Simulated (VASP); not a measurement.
# Hf in VASP: single point with PBE

Aim: the single point of Hf with PBE.

Everything below comes from runs of VASP 6.6.1. Logs are shortened: lines on timing, memory, paths and dates and some standing lists are left out, and cuts for length are marked.

### Step 1. The cell of the first run

The cell holds a slab with vacuum, 6 atoms: a = 3.197 Å, b = 3.197 Å, c = 27.645 Å, α = 90.00°, β = 90.00°, γ = 120.00°.

### Step 2. Single point, PBE

INCAR

```
SYSTEM = Hf
PREC = Accurate
ENCUT = 400
EDIFF = 1E-6
ISMEAR = -1
SIGMA = 0.05
LREAL = .FALSE.
LASPH = .TRUE.
NELM = 120
ALGO = Normal
ISIF = 2
LWAVE = .FALSE.
LCHARG = .FALSE.
LDIPOL = .TRUE.
IDIPOL = 3
DIPOL = 0.5 0.5 0.500
GGA = PE
NBANDS = 39
GGA_COMPAT = .FALSE.
NELMDL = -8
```

KPOINTS

```
regular mesh
0
G
  10 10 1
  0 0 0
```

POSCAR

```
Hf
1.0
    3.1966985242      0.0000000000      0.0000000000
   -1.5983492621      2.7684221302      0.0000000000
    0.0000000000      0.0000000000     27.6445000000
Hf
6
Direct
    0.6666666667      0.3333333334      0.2713017056
    0.3333333333      0.6666666666      0.3627810234
    0.6666666667      0.3333333334      0.4542603411
    0.3333333333      0.6666666666      0.5457396589
    0.6666666667      0.3333333334      0.6372189766
    0.3333333333      0.6666666666      0.7286982944
```

Potentials or basis: VASP PAW PBE potentials, release 64 (Hf_pv).

Command:

```sh
$ cat potpaw_PBE.64/Hf_pv/POTCAR > POTCAR
$ mpirun -np 1 vasp_std > vasp.out
```

OUTCAR:

```text
SYSTEM = Hf
   PREC = Accurate
   ENCUT = 400
   EDIFF = 1E-6
   ISMEAR = -1
   LREAL = .FALSE.
   LASPH = .TRUE.
   NELM = 120
   ISIF = 2
   GGA = PE
   NELMDL = -8

 ion  position               nearest neighbor table
   1  0.667  0.333  0.271-   2 3.13   2 3.13   2 3.13
   2  0.333  0.667  0.363-   3 3.13   3 3.13   3 3.13   1 3.13   1 3.13   1 3.13
   3  0.667  0.333  0.454-   2 3.13   2 3.13   2 3.13   4 3.13   4 3.13   4 3.13
   4  0.333  0.667  0.546-   5 3.13   5 3.13   5 3.13   3 3.13   3 3.13   3 3.13
   5  0.667  0.333  0.637-   4 3.13   4 3.13   4 3.13   6 3.13   6 3.13   6 3.13
   6  0.333  0.667  0.729-   5 3.13   5 3.13   5 3.13

  LATTYP: Found a hexagonal cell.
 ALAT       =     3.1966985242
 C/A-ratio  =     8.6478283112

  Lattice vectors:

 A1 = (   3.1966985242,   0.0000000000,   0.0000000000)
 A2 = (  -1.5983492621,   2.7684221302,   0.0000000000)
 A3 = (   0.0000000000,   0.0000000000,  27.6445000000)

Analysis of symmetry for initial positions (statically):
=====================================================================
 Subroutine PRICEL returns:
 Original cell was already a primitive cell.

 Routine SETGRP: Setting up the symmetry group for a
 hexagonal supercell.

 Subroutine GETGRP returns: Found 12 space group operations
 (whereof 12 operations were pure point group operations)
 out of a pool of 24 trial point group operations.

The static configuration has the point symmetry D_3d.

Analysis of symmetry for dynamics (positions and initial velocities):
=====================================================================
 Subroutine PRICEL returns:
 Original cell was already a primitive cell.

 Routine SETGRP: Setting up the symmetry group for a
 hexagonal supercell.

 Subroutine GETGRP returns: Found 12 space group operations
 (whereof 12 operations were pure point group operations)
 out of a pool of 24 trial point group operations.

The dynamic configuration has the point symmetry D_3d.

 Subroutine INISYM returns: Found 12 space group operations
 (whereof 12 operations are pure point group operations),
 and found     1 'primitive' translations

----------------------------------------------------------------------------------------

                                     Primitive cell

  volume of cell :     244.6486

[... 92 lines left out ...]
   ISYM   =      2    0-nonsym 1-usesym 2-fastsym
   POTIM  = 0.5000    time-step for ionic-motion
   TEBEG  =    0.0;   TEEND  =   0.0 temperature during run
   PSTRESS=    0.0 pullay stress
   NELECT =      60.0000    total number of electrons
   NUPDOWN=      -1.0000    fix difference up-down
   EMIN   =  10.00;   EMAX   =-10.00  energy-range for DOS
   EFERMI =   0.00;   METHOD = LEGACY
   ISMEAR =    -1;   SIGMA  =   0.05  broadening in eV -4-tet -1-fermi 0-gaus
   EFERMI_NEDOS =   21; number of points for ismear=-14 and -15
   IALGO  =     38    algorithm
   IMIX   =      4    mixing-type and parameters
     AMIX     =   0.40;   BMIX     =  1.00
     AMIX_MAG =   1.60;   BMIX_MAG =  1.00
  volume/ion in A,a.u.               =      40.77       275.16
  Fermi-wavevector in a.u.,A,eV,Ry     =   1.024734  1.936466 14.287193  1.050079
  Thomas-Fermi vector in A             =   2.158537
   LORBIT       =      0    0 simple, 1 ext, 2 COOP (PROOUT), +10 PAW based schemes
   GGA     = PE    functional components
   LHFCALC =     F    Hartree Fock is set to
   AEXX    =    0.0000 exact exchange contribution
   IVDW    =     0    specifies the selected vdW correction
   LEPSILON=     F    determine dielectric tensor
   LRPA    =     F    only Hartree local field effects (RPA)
 non-spin polarized calculation
  energy-cutoff  :      400.00
  volume of cell :      244.65
 maximum number of plane-waves:      4475
 NGX is ok and might be reduce to    24

 dipolmoment           0.000000      0.000000     -0.000000 electrons x Angstroem

 number of electron      59.9999995 magnetization

 dipolmoment           0.000000      0.000000      0.000000 electrons x Angstroem

 Free energy of the ion-electron system (eV)
  ---------------------------------------------------
  ext. energy  EPLUGINS =         0.00000000
  ---------------------------------------------------
  free energy    TOTEN  =       -57.54031334 eV

  energy without entropy =      -57.48981020  energy(sigma->0) =      -57.51506177

 E-fermi :   0.8248     XC(G=0):  -6.9568

 val. band max:        0.8153598083   @ k =   0.1000   0.1000   0.0000
 cond. band min:       0.8456252828   @ k =   0.1000   0.0000   0.0000
 fundamental gap:      0.0302654746
 Fermi energy:         0.8247924160

 k-point     1 :       0.0000    0.0000    0.0000
  band No.  band energies     occupation
      1     -30.2811      2.00000
      2     -30.2651      2.00000
      3     -30.0705      2.00000
      4     -29.8027      2.00000
      5     -29.7304      2.00000
      6     -29.7304      2.00000
[... 577 lines left out ...]
     38       2.8082      0.00000
     39       2.9591      0.00000

------------------------ aborting loop because EDIFF is reached ----------------------------------------

 vacuum level on the upper side and lower side of the slab       (xc-potential included)        -0.259        -0.259

  FORCE on cell =-STRESS in cart. coord.  units (eV):
  Direction    XX          YY          ZZ          XY          YZ          ZX
  --------------------------------------------------------------------------------------
  -------------------------------------------------------------------------------------
  Total       -1.9497703     -1.9497703     -2.6496715     -0.0000000      0.0000000      0.0000000
  in kB      -12.7688356    -12.7688356    -17.3524134     -0.0000000      0.0000000      0.0000000
  external PRESSURE =     -14.2966949 kB  Pullay stress =       0.0000000 kB

 VOLUME and BASIS-vectors are now :
 -----------------------------------------------------------------------------
  energy-cutoff  :      400.00
  volume of cell :      244.65
      direct lattice vectors                 reciprocal lattice vectors
     3.196698524  0.000000000  0.000000000     0.312822743  0.180608295  0.000000000
    -1.598349262  2.768422130  0.000000000     0.000000000  0.361216589  0.000000000
     0.000000000  0.000000000 27.644500000     0.000000000  0.000000000  0.036173561

 POSITION                                       TOTAL-FORCE (eV/Angst)
 -----------------------------------------------------------------------------------
      1.59835      0.92281      7.50000        -0.000000     -0.000000      0.632033
     -0.00000      1.84561     10.02890         0.000000      0.000000     -0.765921
      1.59835      0.92281     12.55780        -0.000000     -0.000000      0.166825
     -0.00000      1.84561     15.08670         0.000000      0.000000     -0.166825
      1.59835      0.92281     17.61560        -0.000000     -0.000000      0.765921
     -0.00000      1.84561     20.14450         0.000000      0.000000     -0.632033
 -----------------------------------------------------------------------------------
    total drift:                                0.000000     -0.000000      0.000000

  FREE ENERGIE OF THE ION-ELECTRON SYSTEM (eV)
  ---------------------------------------------------
  free  energy   TOTEN  =       -57.5403133354 eV

  energy  without entropy=      -57.4898101976  energy(sigma->0) =      -57.51506177

 vacuum level on the upper side and lower side of the slab         4.987         4.987
```

OSZICAR:

```text
N       E                     dE             d eps       ncg     rms          rms(c)
DAV:   1     0.213110300628E+03    0.21311E+03   -0.30286E+04  1444   0.111E+03
DAV:   2    -0.452418181495E+02   -0.25835E+03   -0.24895E+03  1320   0.290E+02
[... 41 lines left out ...]
DAV:  44    -0.575403014693E+02   -0.23276E-05   -0.67160E-07   667   0.511E-03    0.285E-02
DAV:  45    -0.575403056676E+02   -0.41983E-05   -0.62106E-06  1020   0.738E-03    0.155E-02
DAV:  46    -0.575403083749E+02   -0.27073E-05   -0.12903E-06   805   0.397E-03    0.943E-03
DAV:  47    -0.575403116211E+02   -0.32462E-05   -0.60743E-07   697   0.421E-03    0.109E-02
DAV:  48    -0.575403127355E+02   -0.11144E-05   -0.49911E-06  1048   0.580E-03    0.121E-02
DAV:  49    -0.575403133354E+02   -0.59996E-06   -0.34012E-07   675   0.227E-03
   1 F= -.57540313E+02 E0= -.57515062E+02  d E =-.505031E-01
```

Wall time 6.6 min (1 thread of Intel Xeon 8481C, shared host); peak memory 0.33 GiB.

Results:

```
Free energy            : -57.5403 eV
Largest force          : 0.766 eV/Å
Band gap on the k mesh : zero (bands 30 and 31 overlap by 1.48 eV)
```

Forces on the atoms (eV/Å):
```
Hf   0.000  0.000  0.632
Hf   0.000  0.000 -0.766
Hf   0.000  0.000  0.167
Hf   0.000  0.000 -0.167
Hf   0.000  0.000  0.766
Hf   0.000  0.000 -0.632
```

Caveat: spin-orbit coupling is left out, which moves the levels of the heavy elements.

The gap in the log of VASP goes by the Fermi energy; the results here count the filled bands.